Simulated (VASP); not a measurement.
# SrAsO3 (P1) in VASP: further runs

The runs below take SrAsO3 through single point, with LDA.

All numbers are computed with VASP 6.6.1; they aren't measurements. Logs are shortened: lines on timing, memory, paths and dates and some standing lists are left out, and cuts for length are marked.

**1. The cell of the first run**

The typed cell holds 5 atoms: a = 3.929 Å, b = 4.095 Å, c = 3.979 Å, α = 87.50°, β = 86.53°, γ = 89.19°.

**2. Single point, LDA**

INCAR reads:

```
PREC = Accurate
ENCUT = 600
EDIFF = 1E-6
ISMEAR = -1
SIGMA = 0.2
LREAL = F
LASPH = T
NELM = 120
ALGO = Normal
ISIF = 2
LWAVE = F
LCHARG = T
LELF = T
LVHAR = T
NBANDS = 24
GGA_COMPAT = F
```

KPOINTS reads:

```
Automatic mesh
0
Gamma
  4 4 4
```

POSCAR reads:

```
SrAsO3
1.0
    3.9274700000      0.0268900000      0.1193300000
    0.0268900000      4.0944500000      0.0875600000
    0.1193300000      0.0875600000      3.9762500000
Sr As O
1 1 3
Direct
    0.0175100000      0.0176800000      0.9953700000
    0.4745800000      0.4837400000      0.5011700000
    0.4924300000      0.5025700000      0.9945300000
    0.4926000000      0.0174500000      0.4841400000
    0.0255605658      0.4756660437      0.4917304608
```

Potentials or basis: VASP PAW LDA potentials, release 64 (Sr_sv, As, O).

Started as:

```sh
> cat potpaw_LDA.64/Sr_sv/POTCAR potpaw_LDA.64/As/POTCAR potpaw_LDA.64/O/POTCAR > POTCAR
> mpirun -np 1 vasp_std > vasp.out
```

OUTCAR:

```text
PREC = Accurate
   ENCUT = 600
   EDIFF = 1E-6
   ISMEAR = -1
   LREAL = F
   LASPH = T
   NELM = 120
   ISIF = 2

 ion  position               nearest neighbor table
   1  0.018  0.018  0.995-   4 2.68   5 2.68   3 2.74   4 2.75   4 2.78   5 2.78   3 2.80   3 2.84
                             5 2.91   3 2.97   4 2.98   5 3.05   2 3.17   2 3.42   2 3.43   2 3.46
   2  0.475  0.484  0.501-   5 1.77   4 1.91   3 1.97   3 2.01   5 2.16   4 2.19   1 3.17   1 3.42
                             1 3.43   1 3.46   1 3.46   1 3.48   1 3.55   1 3.77
   3  0.492  0.503  0.995-   2 1.97   2 2.01   1 2.74   1 2.80   1 2.84   1 2.97
   4  0.493  0.017  0.484-   2 1.91   2 2.19   1 2.68   1 2.75   1 2.78   1 2.98
   5  0.026  0.476  0.492-   2 1.77   2 2.16   1 2.68   1 2.78   1 2.91   1 3.05

  LATTYP: Found a triclinic cell.
 ALAT       =     3.9293744186
 B/A-ratio  =     1.3794728177
 C/A-ratio  =     1.7643628334
 COS(alpha) =     0.0024277818
 COS(beta)  =     0.5931829271
 COS(gamma) =     0.6805226792

  Lattice vectors:

 A1 = (  -3.9274700000,  -0.0268900000,  -0.1193300000)
 A2 = (  -3.8081400000,   0.0606700000,   3.8569200000)
 A3 = (  -4.0199100000,   3.9800000000,  -4.0080200000)

Analysis of symmetry for initial positions (statically):
=====================================================================
 Subroutine PRICEL returns:
 Original cell was already a primitive cell.

 Routine SETGRP: Setting up the symmetry group for a
 triclinic supercell.

 Subroutine GETGRP returns: Found  1 space group operations
 (whereof  1 operations were pure point group operations)
 out of a pool of  2 trial point group operations.

The static configuration has the point symmetry C_1 .

Analysis of symmetry for dynamics (positions and initial velocities):
=====================================================================
 Subroutine PRICEL returns:
 Original cell was already a primitive cell.

 Routine SETGRP: Setting up the symmetry group for a
 triclinic supercell.

 Subroutine GETGRP returns: Found  1 space group operations
 (whereof  1 operations were pure point group operations)
 out of a pool of  2 trial point group operations.

The dynamic configuration has the point symmetry C_1 .

 Subroutine INISYM returns: Found  1 space group operations
 (whereof  1 operations are pure point group operations),
 and found     1 'primitive' translations

----------------------------------------------------------------------------------------

                                     Primitive cell

  volume of cell :      63.8507

  direct lattice vectors                    reciprocal lattice vectors
     3.927470000  0.026890000  0.119330000     0.254858561 -0.001510913 -0.007615209
     0.026890000  4.094450000  0.087560000    -0.001510913  0.244357072 -0.005335582
     0.119330000  0.087560000  3.976250000    -0.007615209 -0.005335582  0.251839272

  length of vectors
     3.929374419  4.095474408  3.979003703     0.254976784  0.244419986  0.252010871

  position of ions in fractional coordinates (direct lattice)
     0.017510000  0.017680000  0.995370000
     0.474580000  0.483740000  0.501170000
     0.492430000  0.502570000  0.994530000
     0.492600000  0.017450000  0.484140000
     0.025560566  0.475666044  0.491730461

  ion indices of the primitive-cell ions
   primitive index   ion index
                 1           1
                 2           2
                 3           3
                 4           4
                 5           5

----------------------------------------------------------------------------------------

 KPOINTS: Automatic mesh

Automatic generation of k-mesh.
 Grid dimensions read from file:
 generate k-points for:    4    4    4

 Generating k-lattice:

  Cartesian coordinates                     Fractional coordinates (reciprocal lattice)
     0.063714640 -0.000377728 -0.001903802     0.250000000  0.000000000  0.000000000
    -0.000377728  0.061089268 -0.001333895     0.000000000  0.250000000  0.000000000
    -0.001903802 -0.001333895  0.062959818     0.000000000  0.000000000  0.250000000

  Length of vectors
     0.063744196  0.061104997  0.063002718

  Shift w.r.t. Gamma in fractional coordinates (k-lattice)
     0.000000000  0.000000000  0.000000000

 Subroutine IBZKPT returns following result:
 ===========================================

 Found     36 irreducible k-points:

 Following reciprocal coordinates:
            Coordinates               Weight
  0.000000  0.000000  0.000000      1.000000
  0.250000  0.000000 -0.000000      2.000000
  0.500000  0.000000 -0.000000      1.000000
  0.000000  0.250000 -0.000000      2.000000
  0.250000  0.250000  0.000000      2.000000
  0.500000  0.250000  0.000000      2.000000
[... 16 lines left out ...]
  0.000000 -0.250000  0.250000      2.000000
  0.250000 -0.250000  0.250000      2.000000
 [... further k-points ...]
   k-points           NKPTS =     36   k-points in BZ     NKDIM =     36   number of bands    NBANDS=     24
   number of dos      NEDOS =    301   number of ions     NIONS =      5
   total plane-waves  NPLWV =  36864
   dimension x,y,z NGX =    32 NGY =   36 NGZ =   32
   dimension x,y,z NGXF=    64 NGYF=   72 NGZF=   64
   ions per type =               1   1   3
   NGX,Y,Z   is equivalent  to a cutoff of  13.54, 14.61, 13.37 a.u.
   NGXF,Y,Z  is equivalent  to a cutoff of  27.08, 29.23, 26.74 a.u.
 SYSTEM =  unknown system
   PREC   = accura    normal or accurate (medium, high low for compatibility)
   ISTART =      0    job   : 0-new  1-cont  2-samecut
   ICHARG =      2    charge: 1-file 2-atom 10-const
   ISPIN  =      1    spin polarized calculation?
   LNONCOLLINEAR =      F non collinear calculations
   LSORBIT =      F    spin-orbit coupling
   LASPH  =      T    aspherical Exc in radial PAW
   ENCUT  =  600.0 eV  44.10 Ry    6.64 a.u.   7.85  8.18  7.95*2*pi/ulx,y,z
   NELM   =    120;   NELMIN=  2; NELMDL= -5     # of ELM steps
   EDIFF  = 0.1E-05   stopping-criterion for ELM
   LREAL  =      F    real-space projection
   EDIFFG = 0.1E-04   stopping-criterion for IOM
   NSW    =      0    number of steps for IOM
   IBRION =     -1    ionic relax: 0-MD 1-quasi-New 2-CG
   NFREE  =      0    steps in history (QN), initial steepest desc. (CG)
   ISIF   =      2    stress and relaxation
   ISYM   =      2    0-nonsym 1-usesym 2-fastsym
   POTIM  = 0.5000    time-step for ionic-motion
   TEBEG  =    0.0;   TEEND  =   0.0 temperature during run
   PSTRESS=    0.0 pullay stress
   NELECT =      33.0000    total number of electrons
   NUPDOWN=      -1.0000    fix difference up-down
   EMIN   =  10.00;   EMAX   =-10.00  energy-range for DOS
   EFERMI =   0.00;   METHOD = LEGACY
   ISMEAR =    -1;   SIGMA  =   0.20  broadening in eV -4-tet -1-fermi 0-gaus
   EFERMI_NEDOS =   21; number of points for ismear=-14 and -15
   IALGO  =     38    algorithm
   IMIX   =      4    mixing-type and parameters
     AMIX     =   0.40;   BMIX     =  1.00
     AMIX_MAG =   1.60;   BMIX_MAG =  1.00
  volume/ion in A,a.u.               =      12.77        86.18
  Fermi-wavevector in a.u.,A,eV,Ry     =   1.313785  2.482694 23.484080  1.726031
  Thomas-Fermi vector in A             =   2.444084
   LORBIT       =      0    0 simple, 1 ext, 2 COOP (PROOUT), +10 PAW based schemes
   GGA     = CA    functional components
   LHFCALC =     F    Hartree Fock is set to
   AEXX    =    0.0000 exact exchange contribution
   IVDW    =     0    specifies the selected vdW correction
   LEPSILON=     F    determine dielectric tensor
   LRPA    =     F    only Hartree local field effects (RPA)
 non-spin polarized calculation
  energy-cutoff  :      600.00
  volume of cell :       63.85
 maximum number of plane-waves:      2152
   NGX = 15   NGY = 17   NGZ = 15

 number of electron      33.0000006 magnetization

 Free energy of the ion-electron system (eV)
  ---------------------------------------------------
  ext. energy  EPLUGINS =         0.00000000
  ---------------------------------------------------
  free energy    TOTEN  =       -34.24480889 eV

  energy without entropy =      -34.17995324  energy(sigma->0) =      -34.21238107

 E-fermi :   4.6666     XC(G=0): -11.2750

 val. band max:        4.3203096407   @ k =   0.0000   0.5000  -0.0000
 cond. band min:       4.6687513113   @ k =   0.0000   0.0000   0.5000
 fundamental gap:      0.3484416706
 Fermi energy:         4.6665700585

 k-point     1 :       0.0000    0.0000    0.0000
  band No.  band energies     occupation
      1     -29.4477      2.00000
      2     -15.8609      2.00000
      3     -12.8903      2.00000
      4     -12.6591      2.00000
      5     -11.5886      2.00000
      6     -11.5498      2.00000
[... 16 lines left out ...]
     23      10.6329      0.00000
     24      13.3237      0.00000

 k-point     2 :       0.2500    0.0000   -0.0000
  band No.  band energies     occupation
      1     -29.4369      2.00000
      2     -15.6740      2.00000
      3     -13.4475      2.00000
      4     -12.6539      2.00000
      5     -11.5462      2.00000
      6     -11.4987      2.00000
[... 16 lines left out ...]
     23      11.4493      0.00000
     24      12.6370      0.00000

 k-point     3 :       0.5000    0.0000   -0.0000
  band No.  band energies     occupation
      1     -29.4260      2.00000
      2     -15.4165      2.00000
      3     -13.9552      2.00000
      4     -12.6453      2.00000
      5     -11.5086      2.00000
      6     -11.4677      2.00000
[... 16 lines left out ...]
     23      12.1873      0.00000
     24      12.9716      0.00000

 k-point     4 :       0.0000    0.2500   -0.0000
  band No.  band energies     occupation
      1     -29.4404      2.00000
      2     -15.7748      2.00000
      3     -13.1236      2.00000
      4     -12.8193      2.00000
      5     -11.5392      2.00000
      6     -11.4744      2.00000
[... 16 lines left out ...]
     23      11.2708      0.00000
     24      11.7769      0.00000

 k-point     5 :       0.2500    0.2500    0.0000
  band No.  band energies     occupation
      1     -29.4302      2.00000
      2     -15.5436      2.00000
      3     -13.4794      2.00000
      4     -12.9456      2.00000
      5     -11.4882      2.00000
      6     -11.4013      2.00000
[... 16 lines left out ...]
     23      11.4629      0.00000
     24      11.7607      0.00000

 k-point     6 :       0.5000    0.2500    0.0000
  band No.  band energies     occupation
      1     -29.4198      2.00000
      2     -15.1955      2.00000
      3     -13.9989      2.00000
      4     -12.9749      2.00000
      5     -11.4718      2.00000
      6     -11.4342      2.00000
[... 16 lines left out ...]
     23      11.6448      0.00000
     24      12.2542      0.00000
[... 379 lines left out ...]
 k-point    21 :       0.5000    0.5000    0.2500
  band No.  band energies     occupation
      1     -29.4061      2.00000
      2     -14.6976      2.00000
      3     -13.7204      2.00000
      4     -13.4856      2.00000
      5     -11.6372      2.00000
      6     -11.5185      2.00000
[... 16 lines left out ...]
     23      11.8753      0.00000
     24      12.2136      0.00000

 k-point    22 :      -0.2500    0.5000    0.2500
  band No.  band energies     occupation
      1     -29.4150      2.00000
      2     -15.0850      2.00000
      3     -13.6557      2.00000
      4     -13.3656      2.00000
      5     -11.6004      2.00000
      6     -11.4345      2.00000
[... 16 lines left out ...]
     23      11.8794      0.00000
     24      12.5138      0.00000

 k-point    23 :       0.0000   -0.2500    0.2500
  band No.  band energies     occupation
      1     -29.4309      2.00000
      2     -15.5793      2.00000
      3     -13.4158      2.00000
      4     -13.0307      2.00000
      5     -11.4767      2.00000
      6     -11.3527      2.00000
[... 16 lines left out ...]
     23      11.6852      0.00000
     24      11.7541      0.00000

 k-point    24 :       0.2500   -0.2500    0.2500
  band No.  band energies     occupation
      1     -29.4216      2.00000
      2     -15.3343      2.00000
      3     -13.4211      2.00000
      4     -13.2325      2.00000
      5     -11.5045      2.00000
      6     -11.4617      2.00000
[... 16 lines left out ...]
     23      11.6187      0.00000
     24      12.2687      0.00000

 [... further k-points ...]

------------------------ aborting loop because EDIFF is reached ----------------------------------------

  FORCE on cell =-STRESS in cart. coord.  units (eV):
  Direction    XX          YY          ZZ          XY          YZ          ZX
  --------------------------------------------------------------------------------------
  -------------------------------------------------------------------------------------
  Total       -0.2858289     -4.4605785     -3.8019524     -0.5492133     -1.6914079     -2.1190905
  in kB       -7.1721803   -111.9273721    -95.4007500    -13.7811730    -42.4417692    -53.1734229
  external PRESSURE =     -71.5001008 kB  Pullay stress =       0.0000000 kB

 VOLUME and BASIS-vectors are now :
 -----------------------------------------------------------------------------
  energy-cutoff  :      600.00
  volume of cell :       63.85
      direct lattice vectors                 reciprocal lattice vectors
     3.927470000  0.026890000  0.119330000     0.254858561 -0.001510913 -0.007615209
     0.026890000  4.094450000  0.087560000    -0.001510913  0.244357072 -0.005335582
     0.119330000  0.087560000  3.976250000    -0.007615209 -0.005335582  0.251839272

 POSITION                                       TOTAL-FORCE (eV/Angst)
 -----------------------------------------------------------------------------------
      0.18802      0.16002      3.96148        -0.323457     -0.243730      0.291268
      1.93671      2.03729      2.09177         0.723450     -0.319107     -0.298839
      2.06620      2.15807      4.05727         0.272298      0.109760     -0.462612
      1.99291      0.12709      1.98537         0.323791      0.014296      0.225337
      0.17186      1.99133      1.99994        -0.996082      0.438782      0.244846
 -----------------------------------------------------------------------------------
    total drift:                               -0.000774      0.000850     -0.000130

  FREE ENERGIE OF THE ION-ELECTRON SYSTEM (eV)
  ---------------------------------------------------
  free  energy   TOTEN  =       -34.2448088932 eV

  energy  without entropy=      -34.1799532397  energy(sigma->0) =      -34.21238107
```

Run time: 90 s. Hardware: 1 thread of Intel Xeon (Emerald Rapids), shared host; peak memory 0.2 GiB.

What came out:

| Quantity | Value |
| --- | --- |
| Free energy | -34.2448 eV |
| Pressure | -7.2 GPa |
| Largest force | 1.116 eV/Å |
| Band gap on the k mesh | zero (an odd number of electrons rules out a gap without spin polarisation) |

Forces on the atoms (eV/Å):
```
Sr  -0.323 -0.244  0.291
As   0.723 -0.319 -0.299
O    0.272  0.110 -0.463
O    0.324  0.014  0.225
O   -0.996  0.439  0.245
```

Stress tensor (GPa, compression positive):
```
 -0.72  -1.38  -5.32
 -1.38 -11.19  -4.24
 -5.32  -4.24  -9.54
```

Caveat: the k points lie up to 0.40 Å⁻¹ apart, too coarse for converged energies and pressures of a metal; an odd number of electrons without spin polarisation forces a metal; a magnetic or distorted state may lie lower.

**3. Single point, LDA**

INCAR reads:

```
SYSTEM = SrAsO3
ALGO     = Normal         ! electronic algorithm
EDIFF    = 1E-6           ! SCF threshold, eV
ENCUT    = 600            ! plane-wave cutoff, eV
GGA_COMPAT= .FALSE.      
ISIF     = 2              ! what is computed and relaxed
ISMEAR   = -1             ! smearing method
LASPH    = .TRUE.         ! aspherical terms in the spheres
LCHARG   = .FALSE.        ! write CHGCAR
LREAL    = .FALSE.        ! projectors in reciprocal space
LWAVE    = .FALSE.        ! write WAVECAR
NBANDS   = 24             ! bands
NELM     = 120            ! most SCF steps
PREC     = Accurate       ! precision mode
SIGMA    = 0.2            ! smearing width, eV
```

KPOINTS reads:

```
k-points
0
G
  4 4 4
  0 0 0
```

Changes to POSCAR since step 2:

```diff
@@ -12,2 +12,2 @@
     0.4926000000      0.0174500000      0.4841400000
-    0.0255605658      0.4756660437      0.4917304608
+    0.0265800000      0.4756600000      0.4917000000
```

Potentials or basis: VASP PAW LDA potentials, release 64 (Sr_sv, As, O).

Started as:

```sh
> cat potpaw_LDA.64/Sr_sv/POTCAR potpaw_LDA.64/As/POTCAR potpaw_LDA.64/O/POTCAR > POTCAR
> mpirun -np 1 vasp_std > vasp.out
```

OUTCAR:

```text
SYSTEM = SrAsO3
   EDIFF = 1E-6
   ENCUT = 600
   ISIF = 2
   ISMEAR = -1
   LASPH = .TRUE.
   LREAL = .FALSE.
   NELM = 120
   PREC = Accurate

 ion  position               nearest neighbor table
   1  0.018  0.018  0.995-   4 2.68   5 2.68   3 2.74   4 2.75   4 2.78   5 2.78   3 2.80   3 2.84
                             5 2.91   3 2.97   4 2.98   5 3.05   2 3.17   2 3.42   2 3.43   2 3.46
   2  0.475  0.484  0.501-   5 1.76   4 1.91   3 1.97   3 2.01   5 2.17   4 2.19   1 3.17   1 3.42
                             1 3.43   1 3.46   1 3.46   1 3.48   1 3.55   1 3.77
   3  0.492  0.503  0.995-   2 1.97   2 2.01   1 2.74   1 2.80   1 2.84   1 2.97
   4  0.493  0.017  0.484-   2 1.91   2 2.19   1 2.68   1 2.75   1 2.78   1 2.98
   5  0.027  0.476  0.492-   2 1.76   2 2.17   1 2.68   1 2.78   1 2.91   1 3.05
[... 857 lines left out ...]
  Total       -0.1583494     -4.4490788     -3.7896016     -0.5579927     -1.6909534     -2.1144292
  in kB       -3.9733942   -111.6388154    -95.0908379    -14.0014712    -42.4303633    -53.0564586
  external PRESSURE =     -70.2343492 kB  Pullay stress =       0.0000000 kB

 VOLUME and BASIS-vectors are now :
 -----------------------------------------------------------------------------
  energy-cutoff  :      600.00
  volume of cell :       63.85
      direct lattice vectors                 reciprocal lattice vectors
     3.927470000  0.026890000  0.119330000     0.254858561 -0.001510913 -0.007615209
     0.026890000  4.094450000  0.087560000    -0.001510913  0.244357072 -0.005335582
     0.119330000  0.087560000  3.976250000    -0.007615209 -0.005335582  0.251839272

 POSITION                                       TOTAL-FORCE (eV/Angst)
 -----------------------------------------------------------------------------------
      0.18802      0.16002      3.96148        -0.321884     -0.243560      0.290964
      1.93671      2.03729      2.09177         0.759108     -0.315056     -0.296649
      2.06620      2.15807      4.05727         0.285209      0.109915     -0.467729
      1.99291      0.12709      1.98537         0.336112      0.008788      0.225308
      0.17586      1.99133      1.99994        -1.058545      0.439913      0.248106
 -----------------------------------------------------------------------------------
    total drift:                               -0.000826      0.000834     -0.000128

  FREE ENERGIE OF THE ION-ELECTRON SYSTEM (eV)
  ---------------------------------------------------
  free  energy   TOTEN  =       -34.2407019770 eV

  energy  without entropy=      -34.1757314506  energy(sigma->0) =      -34.20821671
```

Run time: 51 s. Hardware: 1 thread of Intel Xeon 8481C, shared host; peak memory 0.2 GiB.

What came out:

```yaml
Free_energy: -34.2407 eV
Pressure: -7.0 GPa
Largest_force: 1.173 eV/Å
Band_gap_on_the_k_mesh: zero (an odd number of electrons rules out a gap without spin polarisation)
```

Forces on the atoms (eV/Å):
```
Sr  -0.322 -0.244  0.291
As   0.759 -0.315 -0.297
O    0.285  0.110 -0.468
O    0.336  0.009  0.225
O   -1.059  0.440  0.248
```

Levels at points of the mesh, in eV from the Fermi level:
```tsv
k point	band 13	band 14	band 15	band 16	band 17	band 18	band 19	band 20
(0.00, 0.00, 0.00)	-2.85	-2.56	-2.47	-2.22	-2.11	3.59	3.88	4.22
(0.50, 0.00, 0.00)	-3.34	-3.04	-2.98	-2.49	-0.38	5.42	5.61	5.85
(0.00, 0.50, 0.00)	-3.18	-2.97	-2.78	-2.41	-0.34	4.76	5.17	5.31
(0.50, 0.50, 0.00)	-3.51	-3.43	-3.28	-1.71	1.25	3.82	5.03	5.91
(0.00, 0.00, 0.50)	-3.11	-3.00	-2.87	-2.65	0.01	4.90	5.35	5.43
(0.50, 0.00, 0.50)	-3.68	-3.17	-3.06	-1.61	1.67	3.75	4.90	6.07
(0.00, 0.50, 0.50)	-3.51	-3.26	-3.15	-1.67	1.75	3.62	4.10	5.93
(0.50, 0.50, 0.50)	-3.57	-1.69	-1.59	-1.55	1.72	2.37	2.67	4.60
```

Caveat: the k points lie up to 0.40 Å⁻¹ apart, too coarse for converged energies and pressures of a metal; an odd number of electrons without spin polarisation forces a metal; a magnetic or distorted state may lie lower.

(Part 1 of 2 ends here.)

The gap in the log of VASP goes by the Fermi energy; the results here count the filled bands.